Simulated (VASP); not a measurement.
# Li (R-3m) in VASP: notebook

The runs below take Li through single point, with PBE.

All numbers are computed with VASP 6.6.1; they aren't measurements. Logs are shortened: lines on timing, memory, paths and dates and some standing lists are left out, and cuts for length are marked.

### Step 1. The cell of the first run

Symmetry: R-3m, No. 166, trigonal system. Conventional cell: a = 3.038 Å, b = 3.038 Å, c = 22.300 Å, α = 90.00°, β = 90.00°, γ = 120.00°. Within 4.0 Å of Li (site symmetry -3m) lie 12 Li at 3.04 Å. Within 4.0 Å of Li (site symmetry 3m) lie 12 Li at 3.03 to 3.04 Å.

### Step 2. Single point, PBE (19.80 Å³/atom)

The input, INCAR:

```
ALGO = Normal
EDIFF = 1E-6
ENCUT = 520
GGA = PE
ISIF = 2
ISMEAR = -1
LASPH = True
LCHARG = False
LREAL = False
LWAVE = False
NBANDS = 12
NELM = 100
PREC = Accurate
SIGMA = 0.05
```

The input, KPOINTS:

```
k-points
0
Gamma
  12 12 12
```

The input, POSCAR:

```
Li
1.0
    1.5188472484      0.8769068677      7.4333932688
   -1.5188472484      0.8769068677      7.4333932688
    0.0000000000     -1.7538137355      7.4333932688
Li
3
Direct
    0.0000000000      0.0000000000      0.0000000000
    0.2220000000      0.2220000000      0.2220000000
    0.7780000000      0.7780000000      0.7780000000
```

Potentials or basis: VASP PAW PBE potentials, release 64 (Li_sv).

Run with:

```console
$ cat potpaw_PBE.64/Li_sv/POTCAR > POTCAR
$ mpirun -np 1 vasp_std > vasp.out
```

OUTCAR:

```text
EDIFF = 1E-6
   ENCUT = 520
   GGA = PE
   ISIF = 2
   ISMEAR = -1
   LASPH = True
   LREAL = False
   NELM = 100
   PREC = Accurate

 ion  position               nearest neighbor table
   1  0.000  0.000  0.000-
   2  0.222  0.222  0.222-
   3  0.778  0.778  0.778-

  LATTYP: Found a trigonal (rhomboedric) cell.
 ALAT       =     7.6374863736
 COS(alpha) =     0.9209034946

  Lattice vectors:

 A1 = (   1.5188472484,   0.8769068677,   7.4333932688)
 A2 = (  -1.5188472484,   0.8769068677,   7.4333932688)
 A3 = (   0.0000000000,  -1.7538137355,   7.4333932688)

Analysis of symmetry for initial positions (statically):
=====================================================================
 Subroutine PRICEL returns:
 Original cell was already a primitive cell.

 Routine SETGRP: Setting up the symmetry group for a
 trigonal (rhombohedral) supercell.

 Subroutine GETGRP returns: Found 12 space group operations
 (whereof 12 operations were pure point group operations)
 out of a pool of 12 trial point group operations.

The static configuration has the point symmetry D_3d.

Analysis of symmetry for dynamics (positions and initial velocities):
=====================================================================
 Subroutine PRICEL returns:
 Original cell was already a primitive cell.

 Routine SETGRP: Setting up the symmetry group for a
 trigonal (rhombohedral) supercell.

 Subroutine GETGRP returns: Found 12 space group operations
 (whereof 12 operations were pure point group operations)
 out of a pool of 12 trial point group operations.

The dynamic configuration has the point symmetry D_3d.

 Subroutine INISYM returns: Found 12 space group operations
 (whereof 12 operations are pure point group operations),
 and found     1 'primitive' translations

----------------------------------------------------------------------------------------

                                     Primitive cell

  volume of cell :      59.4027

  direct lattice vectors                    reciprocal lattice vectors
     1.518847248  0.876906868  7.433393269     0.329197028  0.190061993  0.044842688
    -1.518847248  0.876906868  7.433393269    -0.329197028  0.190061993  0.044842688
     0.000000000 -1.753813736  7.433393269     0.000000000 -0.380123985  0.044842688

  length of vectors
     7.637486374  7.637486374  7.637486374     0.382759861  0.382759861  0.382759861

  position of ions in fractional coordinates (direct lattice)
     0.000000000  0.000000000  0.000000000
     0.222000000  0.222000000  0.222000000
     0.778000000  0.778000000  0.778000000

  ion indices of the primitive-cell ions
   primitive index   ion index
                 1           1
                 2           2
                 3           3

----------------------------------------------------------------------------------------

 KPOINTS: k-points

Automatic generation of k-mesh.
 Grid dimensions read from file:
 generate k-points for:   12   12   12

 Generating k-lattice:

  Cartesian coordinates                     Fractional coordinates (reciprocal lattice)
     0.027433086  0.015838499  0.003736891     0.083333333 -0.000000000  0.000000000
    -0.027433086  0.015838499  0.003736891    -0.000000000  0.083333333  0.000000000
     0.000000000 -0.031676999  0.003736891     0.000000000  0.000000000  0.083333333

  Length of vectors
     0.031896655  0.031896655  0.031896655

  Shift w.r.t. Gamma in fractional coordinates (k-lattice)
     0.000000000  0.000000000  0.000000000

 Subroutine IBZKPT returns following result:
 ===========================================

 Found    189 irreducible k-points:

 Following reciprocal coordinates:
            Coordinates               Weight
  0.000000  0.000000  0.000000      1.000000
  0.083333  0.000000  0.000000      6.000000
  0.166667  0.000000 -0.000000      6.000000
  0.250000  0.000000  0.000000      6.000000
  0.333333  0.000000  0.000000      6.000000
  0.416667  0.000000 -0.000000      6.000000
[... 16 lines left out ...]
  0.500000  0.166667  0.000000     12.000000
 -0.416667  0.166667  0.000000     12.000000
 [... further k-points ...]
   k-points           NKPTS =    189   k-points in BZ     NKDIM =    189   number of bands    NBANDS=     12
   number of dos      NEDOS =    301   number of ions     NIONS =      3
   total plane-waves  NPLWV = 216000
   dimension x,y,z NGX =    60 NGY =   60 NGZ =   60
   dimension x,y,z NGXF=   120 NGYF=  120 NGZF=  120
   ions per type =               3
   NGX,Y,Z   is equivalent  to a cutoff of  13.06, 13.06, 13.06 a.u.
   NGXF,Y,Z  is equivalent  to a cutoff of  26.12, 26.12, 26.12 a.u.
 SYSTEM =  unknown system
   PREC   = accura    normal or accurate (medium, high low for compatibility)
   ISTART =      0    job   : 0-new  1-cont  2-samecut
   ICHARG =      2    charge: 1-file 2-atom 10-const
   ISPIN  =      1    spin polarized calculation?
   LNONCOLLINEAR =      F non collinear calculations
   LSORBIT =      F    spin-orbit coupling
   LASPH  =      T    aspherical Exc in radial PAW
   ENCUT  =  520.0 eV  38.22 Ry    6.18 a.u.  14.20 14.20 14.20*2*pi/ulx,y,z
   NELM   =    100;   NELMIN=  2; NELMDL= -5     # of ELM steps
   EDIFF  = 0.1E-05   stopping-criterion for ELM
   LREAL  =      F    real-space projection
   EDIFFG = 0.1E-04   stopping-criterion for IOM
   NSW    =      0    number of steps for IOM
   IBRION =     -1    ionic relax: 0-MD 1-quasi-New 2-CG
   NFREE  =      0    steps in history (QN), initial steepest desc. (CG)
   ISIF   =      2    stress and relaxation
   ISYM   =      2    0-nonsym 1-usesym 2-fastsym
   POTIM  = 0.5000    time-step for ionic-motion
   TEBEG  =    0.0;   TEEND  =   0.0 temperature during run
   PSTRESS=    0.0 pullay stress
   NELECT =       9.0000    total number of electrons
   NUPDOWN=      -1.0000    fix difference up-down
   EMIN   =  10.00;   EMAX   =-10.00  energy-range for DOS
   EFERMI =   0.00;   METHOD = LEGACY
   ISMEAR =    -1;   SIGMA  =   0.05  broadening in eV -4-tet -1-fermi 0-gaus
   EFERMI_NEDOS =   21; number of points for ismear=-14 and -15
   IALGO  =     38    algorithm
   IMIX   =      4    mixing-type and parameters
     AMIX     =   0.40;   BMIX     =  1.00
     AMIX_MAG =   1.60;   BMIX_MAG =  1.00
  volume/ion in A,a.u.               =      19.80       133.62
  Fermi-wavevector in a.u.,A,eV,Ry     =   0.872744  1.649248 10.363321  0.761683
  Thomas-Fermi vector in A             =   1.992037
   LORBIT       =      0    0 simple, 1 ext, 2 COOP (PROOUT), +10 PAW based schemes
   GGA     = PE    functional components
   LHFCALC =     F    Hartree Fock is set to
   AEXX    =    0.0000 exact exchange contribution
   IVDW    =     0    specifies the selected vdW correction
   LEPSILON=     F    determine dielectric tensor
   LRPA    =     F    only Hartree local field effects (RPA)
 non-spin polarized calculation
  energy-cutoff  :      520.00
  volume of cell :       59.40
 maximum number of plane-waves:      1624
 NGX is ok and might be reduce to    60

 number of electron       9.0000005 magnetization

 Free energy of the ion-electron system (eV)
  ---------------------------------------------------
  ext. energy  EPLUGINS =         0.00000000
  ---------------------------------------------------
  free energy    TOTEN  =        -5.72637249 eV

  energy without entropy =       -5.71545953  energy(sigma->0) =       -5.72091601

 E-fermi :   0.6683     XC(G=0):  -7.1014

 val. band max:        0.6669123456   @ k =   0.4167   0.4167   0.3333
 cond. band min:       0.6707722781   @ k =   0.5000   0.5000   0.5000
 fundamental gap:      0.0038599325
 Fermi energy:         0.6682738849

 k-point     1 :       0.0000    0.0000    0.0000
  band No.  band energies     occupation
      1     -45.7994      2.00000
      2     -45.7846      2.00000
      3     -45.7792      2.00000
      4      -2.8996      2.00000
      5      -0.9220      2.00000
      6      -0.9218      2.00000
      7       6.4816      0.00000
      8       6.5088      0.00000
      9      13.7041      0.00000
     10      13.7041      0.00000
     11      13.8482      0.00000
     12      13.8482      0.00000

 k-point     2 :       0.0833    0.0000    0.0000
  band No.  band energies     occupation
      1     -45.7982      2.00000
      2     -45.7839      2.00000
      3     -45.7786      2.00000
      4      -2.7869      2.00000
      5      -0.9077      2.00000
      6      -0.6951      2.00000
      7       6.3185      0.00000
      8       6.7992      0.00000
      9      12.4076      0.00000
     10      12.8872      0.00000
     11      13.1990      0.00000
     12      13.3695      0.00000

 k-point     3 :       0.1667    0.0000   -0.0000
  band No.  band energies     occupation
      1     -45.7951      2.00000
      2     -45.7819      2.00000
      3     -45.7766      2.00000
      4      -2.4481      2.00000
      5      -0.6589      2.00000
      6      -0.2252      2.00000
      7       6.2261      0.00000
      8       7.2140      0.00000
      9      10.3061      0.00000
     10      11.2970      0.00000
     11      11.8266      0.00000
     12      12.3179      0.00000

 k-point     4 :       0.2500    0.0000    0.0000
  band No.  band energies     occupation
      1     -45.7908      2.00000
      2     -45.7790      2.00000
      3     -45.7740      2.00000
      4      -1.8840      2.00000
      5      -0.1885      2.00000
      6       0.4769      1.95738
      7       5.9825      0.00000
      8       7.4294      0.00000
      9       8.6666      0.00000
     10       9.4549      0.00000
     11      10.9435      0.00000
     12      11.1824      0.00000

 k-point     5 :       0.3333    0.0000    0.0000
  band No.  band energies     occupation
      1     -45.7864      2.00000
      2     -45.7760      2.00000
      3     -45.7716      2.00000
      4      -1.1007      2.00000
      5       0.4742      1.95963
      6       1.3487      0.00000
      7       5.0290      0.00000
      8       6.4609      0.00000
      9       8.1600      0.00000
     10       8.5229      0.00000
     11       9.7873      0.00000
     12      10.3128      0.00000
[... 228 lines left out ...]
      1     -45.7885      2.00000
      2     -45.7780      2.00000
      3     -45.7724      2.00000
      4      -1.5034      2.00000
      5      -0.1448      2.00000
      6       1.1977      0.00005
      7       5.7161      0.00000
      8       7.5867      0.00000
      9       7.9351      0.00000
     10       8.6109      0.00000
     11       9.2380      0.00000
     12      10.7568      0.00000

 k-point    22 :       0.4167    0.1667   -0.0000
  band No.  band energies     occupation
      1     -45.7847      2.00000
      2     -45.7751      2.00000
      3     -45.7706      2.00000
      4      -0.7036      2.00000
      5       0.5334      1.87387
      6       2.0874      0.00000
      7       5.1266      0.00000
      8       6.5812      0.00000
      9       6.7997      0.00000
     10       7.5710      0.00000
     11       8.4553      0.00000
     12       9.8833      0.00000

 k-point    23 :       0.5000    0.1667    0.0000
  band No.  band energies     occupation
      1     -45.7820      2.00000
      2     -45.7726      2.00000
      3     -45.7696      2.00000
      4       0.2849      1.99906
      5       1.3582      0.00000
      6       2.6197      0.00000
      7       4.2992      0.00000
      8       5.3596      0.00000
      9       6.0210      0.00000
     10       6.8722      0.00000
     11       8.0161      0.00000
     12       9.4923      0.00000

 k-point    24 :      -0.4167    0.1667    0.0000
  band No.  band energies     occupation
      1     -45.7810      2.00000
      2     -45.7716      2.00000
      3     -45.7694      2.00000
      4       1.0545      0.00088
      5       1.8807      0.00000
      6       2.1706      0.00000
      7       4.4070      0.00000
      8       4.6649      0.00000
      9       5.2677      0.00000
     10       7.1937      0.00000
     11       7.7699      0.00000
     12       9.4699      0.00000

 [... further k-points ...]

------------------------ aborting loop because EDIFF is reached ----------------------------------------

  FORCE on cell =-STRESS in cart. coord.  units (eV):
  Direction    XX          YY          ZZ          XY          YZ          ZX
  --------------------------------------------------------------------------------------
  -------------------------------------------------------------------------------------
  Total        0.1262016      0.1262016      0.0086450      0.0000000     -0.0000000      0.0000000
  in kB        3.4038435      3.4038435      0.2331676      0.0000000     -0.0000000      0.0000000
  external PRESSURE =       2.3469515 kB  Pullay stress =       0.0000000 kB

 VOLUME and BASIS-vectors are now :
 -----------------------------------------------------------------------------
  energy-cutoff  :      520.00
  volume of cell :       59.40
      direct lattice vectors                 reciprocal lattice vectors
     1.518847248  0.876906868  7.433393269     0.329197028  0.190061993  0.044842688
    -1.518847248  0.876906868  7.433393269    -0.329197028  0.190061993  0.044842688
     0.000000000 -1.753813736  7.433393269     0.000000000 -0.380123985  0.044842688

 POSITION                                       TOTAL-FORCE (eV/Angst)
 -----------------------------------------------------------------------------------
      0.00000      0.00000      0.00000         0.000000     -0.000000      0.000000
      0.00000     -0.00000      4.95064        -0.000000     -0.000000      0.010245
      0.00000     -0.00000     17.34954        -0.000000      0.000000     -0.010245
 -----------------------------------------------------------------------------------
    total drift:                               -0.000000     -0.000000      0.000000

  FREE ENERGIE OF THE ION-ELECTRON SYSTEM (eV)
  ---------------------------------------------------
  free  energy   TOTEN  =        -5.7263724926 eV

  energy  without entropy=       -5.7154595273  energy(sigma->0) =       -5.72091601
```

It took 15 min on 1 thread of Intel Xeon 8259CL, shared host; peak memory 0.5 GiB.

What came out:

```
Free energy            : -5.7264 eV
Largest force          : 0.010 eV/Å
Band gap on the k mesh : zero (an odd number of electrons rules out a gap without spin polarisation)
```

Forces in eV/Å, atoms in the order of the input:
```
Li   0.000  0.000  0.000
Li   0.000  0.000  0.010
Li   0.000  0.000 -0.010
```

Caveat: the cutoff is under 1.25 times the usual one of these potentials, so pressure, stress and relaxed cells hold a basis-set (Pulay) error.

### Step 3. Single point, PBE (20.64 Å³/atom)

This run uses another cell than the first one, of 20.64 Å³/atom.

The input, INCAR:

```
ALGO = Normal ; EDIFF = 1E-6
ENCUT = 520 ; GGA = PE
ISIF = 2 ; ISMEAR = -1
LASPH = True ; LCHARG = False
LREAL = False ; LWAVE = False
NBANDS = 12 ; NELM = 60
PREC = Accurate ; SIGMA = 0.05
```

KPOINTS is that of step 2.

The input, POSCAR:

```
Li
1.0
    1.5400926188      0.8891728880      7.5373702775
   -1.5400926188      0.8891728880      7.5373702775
    0.0000000000     -1.7783457762      7.5373702775
Li
3
Direct
    0.0000000000      0.0000000000      0.0000000000
    0.2220000000      0.2220000000      0.2220000000
    0.7780000000      0.7780000000      0.7780000000
```

Potentials or basis: VASP PAW PBE potentials, release 64 (Li_sv).

Run with:

```console
$ cat potpaw_PBE.64/Li_sv/POTCAR > POTCAR
$ mpirun -np 1 vasp_std > vasp.out
```

It took 15 min on 1 thread of Intel Xeon 8259CL, shared host; peak memory 0.5 GiB.

The run converged. Its results:

```
Free energy            : -5.7272 eV
Largest force          : 0.010 eV/Å
Band gap on the k mesh : zero (an odd number of electrons rules out a gap without spin polarisation)
```

Forces on the atoms (eV/Å):
```
Li   0.000  0.000  0.000
Li   0.000  0.000  0.010
Li   0.000  0.000 -0.010
```

Levels at points of the mesh, in eV from the Fermi level:
```
           k point  band 3  band 4  band 5  band 6  band 7  band 8
(0.00, 0.00, 0.00)  -46.52   -3.52   -1.57   -1.57    5.63    5.66
(0.50, 0.00, 0.00)  -46.51   -0.04    0.84    1.06    3.70    3.83
(0.50, 0.50, 0.00)  -46.51    0.25    0.34    1.17    3.19    4.39
(0.50, 0.50, 0.50)  -46.52   -3.02   -3.02    0.02    2.89   10.40
```

Caveat: the cutoff is under 1.25 times the usual one of these potentials, so pressure, stress and relaxed cells hold a basis-set (Pulay) error.

(Part 1 of 2 ends here.)

The gap in the log of VASP goes by the Fermi energy; the results here count the filled bands.